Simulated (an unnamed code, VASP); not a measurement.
**One calculation of Si2Mo, two programs**

```
Si Mo
1.0
    -1.59504    1.59504    4.14533
     1.59504   -1.59504    4.14533
     1.59504    1.59504   -4.14533
Si Mo
2 1
Direct
  0.33506 0.33506 0.00000
  0.66494 0.66494 0.00000
  0.00000 0.00000 0.00000
```

Change from the starting cell: strain +0.0600 x Voigt [0, 0, 1, 0, 0, 0], atoms carried along.

Alike in both runs: task single point; functional PBEsol; k mesh 20 × 20 × 20; occupations gaussian, width 0.15 eV; no spin polarisation.

```csv
,VASP,unnamed code
version,VASP 6.6.1,unnamed code
potentials or method,"VASP PAW PBE potentials, release 64 (Si, Mo_sv)","scalar-relativistic, plane waves, PAW"
plane-wave cutoff (eV),520,420
valence electrons in the cell,22,22
```

```csv
,VASP,unnamed code,unnamed code less VASP
gap on the k mesh at the Fermi level (eV),none,none,-
pressure (GPa),-11.2,-11.5,-0.32
"traceless stress, the component that is largest in VASP (GPa)",-12.79,-12.77,+0.018
rms of the force components (eV/Å),0.113,0.117,+0.0037
```

VASP's potentials were made for PBE, not for PBEsol. Atom by atom the forces differ by 0.004 eV/Å (rms over components). A gap of «none» marks a metal or a gap that the smearing closes.

Cost of the runs:

- unnamed code: 15 s of wall time on 1 thread of an Intel Xeon Platinum 8488C (Sapphire Rapids), started by `dft run input.yaml --threads 1 --pin off --max-ram 2560MiB --backend cpu --events-out ev --progress --plain --runs-dir out`.

Each time is that of a single run on a shared host, so it is rough. A run may also have computed things that aren't shown. The unnamed code was a development build. These times show the scale of the cost.
